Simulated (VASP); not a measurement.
Here is a VASP 6.6.1 calculation.

INCAR

```
  ALGO = Normal
  DIPOL = 0.5 0.5 0.292
  EDIFF = 1E-7
  ENCUT = 520
  GGA = PE
  IDIPOL = 3
  ISIF = 2
  ISMEAR = -1
  LASPH = True
  LCHARG = False
  LDIPOL = True
  LREAL = False
  LWAVE = False
  NBANDS = 20
  NELM = 80
  PREC = Accurate
  SIGMA = 0.02
```

Contents of KPOINTS:

```
k-points
0
Gamma
  12 12 1
```

POSCAR

```
TePbS
1.0
    3.7355514736      0.0000000000      0.0000000000
   -1.8677757368      3.2350824733      0.0000000000
    0.0000000000      0.0000000000     30.8410622392
Pb S Te
1 1 1
Direct
    0.3333333333      0.6666666667      0.3050543960
    0.6666666667      0.3333333333      0.3563429254
    0.6666666667      0.3333333333      0.2140589061
```

Potentials or basis: VASP PAW PBE potentials, release 64 (Pb_d, S, Te).

Run with:

```console
$ cat potpaw_PBE.64/Pb_d/POTCAR potpaw_PBE.64/S/POTCAR potpaw_PBE.64/Te/POTCAR > POTCAR
$ mpirun -np 1 vasp_std > vasp.out
```

Question: What does it give for the band gap on the k mesh?

Answer: Zero (band 13 reaches -1.64 eV, above the bottom of band 14 at -3.77 eV).

Question: Estimate the largest force.

Answer: 0.010 eV/Å.

Forces in eV/Å, atoms in the order of the input:
```
Pb   0.000  0.000  0.010
S    0.000  0.000 -0.008
Te   0.000  0.000 -0.002
```

Caveat: spin-orbit coupling is left out, which moves the levels of the heavy elements.

Run time: the PBE single point behind this (3 atoms in its input) took 2.5 min of wall time on one MPI rank of Intel Xeon 6975P-C (Granite Rapids). The host was shared with other jobs.
